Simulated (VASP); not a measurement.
# Li2AlO2 (Immm) in VASP: single point with PBE

Aim: the single point of Li2AlO2 with PBE.

Everything below comes from runs of VASP 6.6.1. Logs are shortened: lines on timing, memory, paths and dates and some standing lists are left out, and cuts for length are marked.

**1. The cell of the first run**

The structure is orthorhombic, space group Immm (No. 71). The conventional cell has a = 2.747 Å, b = 4.088 Å, c = 9.036 Å, α = 90.00°, β = 90.00°, γ = 90.00°. Within 2.8 Å of Li (site symmetry mm2) lie 4 O at 2.00 to 2.11 Å and 6 Li at 2.64 to 2.75 Å and 1 Al at 2.73 Å. Within 2.5 Å of Al (site symmetry mmm) lie 4 O at 1.88 Å. Within 2.6 Å of O (site symmetry mm2) lie 2 Al at 1.88 Å and 4 Li at 2.00 to 2.11 Å and 1 O at 2.56 Å.

The cell was generated, and may not be a known phase.

**2. Single point, PBE**

INCAR

```
SYSTEM = Li2AlO2
ALGO = Normal ; EDIFF = 1E-6
ENCUT = 750 ; GGA = PE
GGA_COMPAT = .False. ; ISIF = 2
ISMEAR = 0 ; LASPH = .True.
LCHARG = .False. ; LREAL = .False.
LWAVE = .False. ; NBANDS = 18
NELM = 120 ; PREC = Accurate
SIGMA = 0.2
```

KPOINTS

```
k-points
0
Gamma
  5 5 5
  0 0 0
```

POSCAR

```
Li2AlO2
1.0
   -1.3733899686      2.0441339960      4.5182350119
    1.3733899686     -2.0441339960      4.5182350119
    1.3733899686      2.0441339960     -4.5182350119
Li Al O
2 1 2
Direct
    0.3025287151      0.3025287151      0.0000000000
    0.6974712849      0.6974712849      0.0000000000
    0.0000000000      0.0000000000      0.0000000000
    0.8584166228      0.3584166228      0.5000000000
    0.1415833772      0.6415833772      0.5000000000
```

Potentials or basis: VASP PAW PBE potentials, release 64 (Li_sv, Al, O).

Launch:

```sh
$ cat potpaw_PBE.64/Li_sv/POTCAR potpaw_PBE.64/Al/POTCAR potpaw_PBE.64/O/POTCAR > POTCAR
$ mpirun -np 1 vasp_std > vasp.out
```

OUTCAR:

```text
SYSTEM = Li2AlO2
   EDIFF = 1E-6
   ENCUT = 750
   GGA = PE
   ISIF = 2
   ISMEAR = 0
   LASPH = .True.
   LREAL = .False.
   NELM = 120
   PREC = Accurate

 ion  position               nearest neighbor table
   1  0.303  0.303  0.000-   5 2.00   5 2.00   4 2.11   4 2.11   3 2.73
   2  0.697  0.697  0.000-   4 2.00   4 2.00   5 2.11   5 2.11   3 2.73
   3  0.000  0.000  0.000-   5 1.88   4 1.88   5 1.88   4 1.88   2 2.73   1 2.73
   4  0.858  0.358  0.500-   3 1.88   3 1.88   2 2.00   2 2.00   1 2.11   1 2.11
   5  0.142  0.642  0.500-   3 1.88   3 1.88   1 2.00   1 2.00   2 2.11   2 2.11

  LATTYP: Found a body centered orthorhombic cell.
 ALAT       =     2.7467799372
 B/A-ratio  =     1.4883857045
 C/A-ratio  =     3.2898412798

  Lattice vectors:

 A1 = (  -1.3733899686,   2.0441339960,   4.5182350119)
 A2 = (   1.3733899686,  -2.0441339960,   4.5182350119)
 A3 = (   1.3733899686,   2.0441339960,  -4.5182350119)

Analysis of symmetry for initial positions (statically):
=====================================================================
 Subroutine PRICEL returns:
 Original cell was already a primitive cell.

 Routine SETGRP: Setting up the symmetry group for a
 body centered orthorhombic supercell.

 Subroutine GETGRP returns: Found  8 space group operations
 (whereof  8 operations were pure point group operations)
 out of a pool of  8 trial point group operations.

The static configuration has the point symmetry D_2h.

Analysis of symmetry for dynamics (positions and initial velocities):
=====================================================================
 Subroutine PRICEL returns:
 Original cell was already a primitive cell.

 Routine SETGRP: Setting up the symmetry group for a
 body centered orthorhombic supercell.

 Subroutine GETGRP returns: Found  8 space group operations
 (whereof  8 operations were pure point group operations)
 out of a pool of  8 trial point group operations.

The dynamic configuration has the point symmetry D_2h.

 Subroutine INISYM returns: Found  8 space group operations
 (whereof  8 operations are pure point group operations),
 and found     1 'primitive' translations

----------------------------------------------------------------------------------------

                                     Primitive cell

  volume of cell :      50.7378

  direct lattice vectors                    reciprocal lattice vectors
    -1.373389969  2.044133996  4.518235012     0.000000000  0.244602360  0.110662681
     1.373389969 -2.044133996  4.518235012     0.364062656  0.000000000  0.110662681
     1.373389969  2.044133996 -4.518235012     0.364062656  0.244602360  0.000000000

  length of vectors
     5.145787736  5.145787736  5.145787736     0.268470750  0.380509982  0.438602248

  position of ions in fractional coordinates (direct lattice)
     0.302528715  0.302528715  0.000000000
     0.697471285  0.697471285  0.000000000
     0.000000000  0.000000000  0.000000000
     0.858416623  0.358416623  0.500000000
     0.141583377  0.641583377  0.500000000

  ion indices of the primitive-cell ions
   primitive index   ion index
                 1           1
                 2           2
                 3           3
                 4           4
                 5           5

----------------------------------------------------------------------------------------

 KPOINTS: k-points

Automatic generation of k-mesh.
 Grid dimensions read from file:
 generate k-points for:    5    5    5

 Generating k-lattice:

  Cartesian coordinates                     Fractional coordinates (reciprocal lattice)
     0.000000000  0.048920472  0.022132536     0.200000000  0.000000000 -0.000000000
     0.072812531  0.000000000  0.022132536     0.000000000  0.200000000  0.000000000
     0.072812531  0.048920472  0.000000000    -0.000000000  0.000000000  0.200000000

  Length of vectors
     0.053694150  0.076101996  0.087720450

  Shift w.r.t. Gamma in fractional coordinates (k-lattice)
     0.000000000  0.000000000  0.000000000

 Subroutine IBZKPT returns following result:
 ===========================================

 Found     27 irreducible k-points:

 Following reciprocal coordinates:
            Coordinates               Weight
  0.000000  0.000000  0.000000      1.000000
  0.200000  0.000000  0.000000      4.000000
  0.400000  0.000000 -0.000000      4.000000
 -0.000000  0.200000  0.000000      4.000000
  0.200000  0.200000  0.000000      8.000000
  0.400000  0.200000  0.000000      8.000000
[... 16 lines left out ...]
 -0.400000 -0.200000  0.200000      4.000000
 -0.200000 -0.200000  0.200000      2.000000
 [... further k-points ...]
   k-points           NKPTS =     27   k-points in BZ     NKDIM =     27   number of bands    NBANDS=     18
   number of dos      NEDOS =    301   number of ions     NIONS =      5
   total plane-waves  NPLWV = 110592
   dimension x,y,z NGX =    48 NGY =   48 NGZ =   48
   dimension x,y,z NGXF=    96 NGYF=   96 NGZF=   96
   ions per type =               2   1   2
   NGX,Y,Z   is equivalent  to a cutoff of  15.51, 15.51, 15.51 a.u.
   NGXF,Y,Z  is equivalent  to a cutoff of  31.01, 31.01, 31.01 a.u.
 SYSTEM =  Li2AlO2
   PREC   = accura    normal or accurate (medium, high low for compatibility)
   ISTART =      0    job   : 0-new  1-cont  2-samecut
   ICHARG =      2    charge: 1-file 2-atom 10-const
   ISPIN  =      1    spin polarized calculation?
   LNONCOLLINEAR =      F non collinear calculations
   LSORBIT =      F    spin-orbit coupling
   LASPH  =      T    aspherical Exc in radial PAW
   ENCUT  =  750.0 eV  55.12 Ry    7.42 a.u.  11.49 11.49 11.49*2*pi/ulx,y,z
   NELM   =    120;   NELMIN=  2; NELMDL= -5     # of ELM steps
   EDIFF  = 0.1E-05   stopping-criterion for ELM
   LREAL  =      F    real-space projection
   EDIFFG = 0.1E-04   stopping-criterion for IOM
   NSW    =      0    number of steps for IOM
   IBRION =     -1    ionic relax: 0-MD 1-quasi-New 2-CG
   NFREE  =      0    steps in history (QN), initial steepest desc. (CG)
   ISIF   =      2    stress and relaxation
   ISYM   =      2    0-nonsym 1-usesym 2-fastsym
   POTIM  = 0.5000    time-step for ionic-motion
   TEBEG  =    0.0;   TEEND  =   0.0 temperature during run
   PSTRESS=    0.0 pullay stress
   NELECT =      21.0000    total number of electrons
   NUPDOWN=      -1.0000    fix difference up-down
   EMIN   =  10.00;   EMAX   =-10.00  energy-range for DOS
   EFERMI =   0.00;   METHOD = LEGACY
   ISMEAR =     0;   SIGMA  =   0.20  broadening in eV -4-tet -1-fermi 0-gaus
   EFERMI_NEDOS =   21; number of points for ismear=-14 and -15
   IALGO  =     38    algorithm
   IMIX   =      4    mixing-type and parameters
     AMIX     =   0.40;   BMIX     =  1.00
     AMIX_MAG =   1.60;   BMIX_MAG =  1.00
  volume/ion in A,a.u.               =      10.15        68.48
  Fermi-wavevector in a.u.,A,eV,Ry     =   1.220030  2.305523 20.251914  1.488474
  Thomas-Fermi vector in A             =   2.355262
   LORBIT       =      0    0 simple, 1 ext, 2 COOP (PROOUT), +10 PAW based schemes
   GGA     = PE    functional components
   LHFCALC =     F    Hartree Fock is set to
   AEXX    =    0.0000 exact exchange contribution
   IVDW    =     0    specifies the selected vdW correction
   LEPSILON=     F    determine dielectric tensor
   LRPA    =     F    only Hartree local field effects (RPA)
 non-spin polarized calculation
 Gauss-broadening in eV      SIGMA  =   0.20
  energy-cutoff  :      750.00
  volume of cell :       50.74
 maximum number of plane-waves:      2383
 NGX is ok and might be reduce to    48

 number of electron      21.0000003 magnetization

 Free energy of the ion-electron system (eV)
  ---------------------------------------------------
  ext. energy  EPLUGINS =         0.00000000
  ---------------------------------------------------
  free energy    TOTEN  =       -27.44545505 eV

  energy without entropy =      -27.41560630  energy(sigma->0) =      -27.43053067

 E-fermi :   5.8927     XC(G=0):  -9.8757

 val. band max:        5.7997043835   @ k =   0.4000   0.0000  -0.0000
 cond. band min:       5.9600906519   @ k =   0.2000  -0.2000   0.2000
 fundamental gap:      0.1603862684
 Fermi energy:         5.8927180832

 k-point     1 :       0.0000    0.0000    0.0000
  band No.  band energies     occupation
      1     -40.5614      2.00000
      2     -40.4927      2.00000
      3     -15.1405      2.00000
      4     -14.0071      2.00000
      5      -2.2493      2.00000
      6      -0.3024      2.00000
[... 10 lines left out ...]
     17      16.3032      0.00000
     18      17.7431      0.00000

 k-point     2 :       0.2000    0.0000    0.0000
  band No.  band energies     occupation
      1     -40.5547      2.00000
      2     -40.4991      2.00000
      3     -15.1069      2.00000
      4     -14.0601      2.00000
      5      -2.1262      2.00000
      6      -0.6617      2.00000
[... 10 lines left out ...]
     17      16.2126      0.00000
     18      17.6330      0.00000

 k-point     3 :       0.4000    0.0000   -0.0000
  band No.  band energies     occupation
      1     -40.5373      2.00000
      2     -40.5160      2.00000
      3     -15.0456      2.00000
      4     -14.1522      2.00000
      5      -1.9562      2.00000
      6      -1.2257      2.00000
[... 10 lines left out ...]
     17      16.2197      0.00000
     18      17.8720      0.00000

 k-point     4 :      -0.0000    0.2000    0.0000
  band No.  band energies     occupation
      1     -40.5470      2.00000
      2     -40.4915      2.00000
      3     -14.8500      2.00000
      4     -13.8559      2.00000
      5      -1.9101      2.00000
      6      -0.4945      2.00000
[... 375 lines left out ...]
      4     -14.2011      2.00000
      5      -2.0606      2.00000
      6      -0.9793      2.00000
[... 10 lines left out ...]
     17      16.4225      0.00000
     18      17.6696      0.00000

 k-point    23 :      -0.4000   -0.2000    0.2000
  band No.  band energies     occupation
      1     -40.5543      2.00000
      2     -40.4994      2.00000
      3     -15.0169      2.00000
      4     -14.1794      2.00000
      5      -1.9733      2.00000
      6      -0.9514      2.00000
[... 10 lines left out ...]
     17      15.3124      0.00000
     18      17.8274      0.00000

 k-point    24 :      -0.2000   -0.2000    0.2000
  band No.  band energies     occupation
      1     -40.5612      2.00000
      2     -40.4929      2.00000
      3     -15.0798      2.00000
      4     -14.0906      2.00000
      5      -2.0728      2.00000
      6      -0.7221      2.00000
[... 10 lines left out ...]
     17      16.1525      0.00000
     18      17.6564      0.00000

 [... further k-points ...]

------------------------ aborting loop because EDIFF is reached ----------------------------------------

  FORCE on cell =-STRESS in cart. coord.  units (eV):
  Direction    XX          YY          ZZ          XY          YZ          ZX
  --------------------------------------------------------------------------------------
  -------------------------------------------------------------------------------------
  Total       -0.0679539     -0.2255420     -0.0298016      0.0000000      0.0000000      0.0000000
  in kB       -2.1458175     -7.1220644     -0.9410627      0.0000000      0.0000000      0.0000000
  external PRESSURE =      -3.4029815 kB  Pullay stress =       0.0000000 kB

 VOLUME and BASIS-vectors are now :
 -----------------------------------------------------------------------------
  energy-cutoff  :      750.00
  volume of cell :       50.74
      direct lattice vectors                 reciprocal lattice vectors
    -1.373389969  2.044133996  4.518235012     0.000000000  0.244602360  0.110662681
     1.373389969 -2.044133996  4.518235012     0.364062656  0.000000000  0.110662681
     1.373389969  2.044133996 -4.518235012     0.364062656  0.244602360  0.000000000

 POSITION                                       TOTAL-FORCE (eV/Angst)
 -----------------------------------------------------------------------------------
      0.00000      0.00000      2.73379        -0.000000     -0.000000      0.042014
      0.00000      0.00000      6.30268         0.000000      0.000000     -0.042014
      0.00000      0.00000      0.00000         0.000000     -0.000000     -0.000000
     -0.00000      2.04413      3.23882        -0.000000      0.000000     -0.014443
      1.37339      0.00000      1.27941         0.000000     -0.000000      0.014443
 -----------------------------------------------------------------------------------
    total drift:                                0.000000     -0.000000      0.000000

  FREE ENERGIE OF THE ION-ELECTRON SYSTEM (eV)
  ---------------------------------------------------
  free  energy   TOTEN  =       -27.4454550465 eV

  energy  without entropy=      -27.4156063020  energy(sigma->0) =      -27.43053067
```

Run time: 53 s. Hardware: 1 thread of Intel Xeon 8481C, shared host; peak memory 0.31 GiB.

What came out:

- Free energy: -27.4455 eV
- Pressure: -0.3 GPa
- Largest force: 0.042 eV/Å
- Band gap on the k mesh: zero (an odd number of electrons rules out a gap without spin polarisation)

Forces on the atoms (eV/Å):
```
Li   0.000  0.000  0.042
Li   0.000  0.000 -0.042
Al   0.000  0.000  0.000
O    0.000  0.000 -0.014
O    0.000  0.000  0.014
```

Levels at points of the mesh, in eV from the Fermi level:
```
           k point  band 7  band 8  band 9  band 10  band 11  band 12  band 13  band 14  band 15  band 16
(0.00, 0.00, 0.00)   -5.82   -4.56   -4.51    -4.39    -2.18     3.53     4.57     6.25     8.08     9.12
```

Caveat: the k points lie up to 0.48 Å⁻¹ apart, too coarse for converged energies and pressures of a metal.

The gap in the log of VASP goes by the Fermi energy; the results here count the filled bands.